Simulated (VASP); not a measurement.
GaN: vibrations by perturbation theory with PBE

The system is GaN.

```xyz
2
Lattice="0.0000 2.2742 2.2742 2.2742 0.0000 2.2742 2.2742 2.2742 0.0000" Properties=species:S:1:pos:R:3 pbc="T T T"
Ga    0.0000    0.0000    0.0000
N     3.4114    3.4114    3.4114
```

| Item | Value |
| --- | --- |
| Program | VASP 6.6.1 |
| Task | vibrations by perturbation theory |
| Functional | PBE |
| Potentials or basis | VASP PAW PBE potentials, release 64 (Ga_d, N) |
| Cutoff | 600 eV |
| k mesh | 10 × 10 × 10 |
| Occupations | gaussian, width 0.01 eV |
| Spin | no spin polarisation |
| Dipole correction | no |
| Further INCAR settings | ALGO = Normal; EDIFF = 1e-08; NBANDS = 16; IBRION = 8; NSW = 1 |

* Highest phonon frequency at Γ, LO-TO splitting left out: 513 cm⁻¹

Phonon frequencies in cm⁻¹ (negative: imaginary):
```tsv
q point	frequencies
(0.000, 0.000, 0.000)	0 0 0 513 513 513
```

Run time: 5.1 min on 1 thread of Intel Xeon 8481C, with other jobs on the host, peak memory 0.32 GiB.
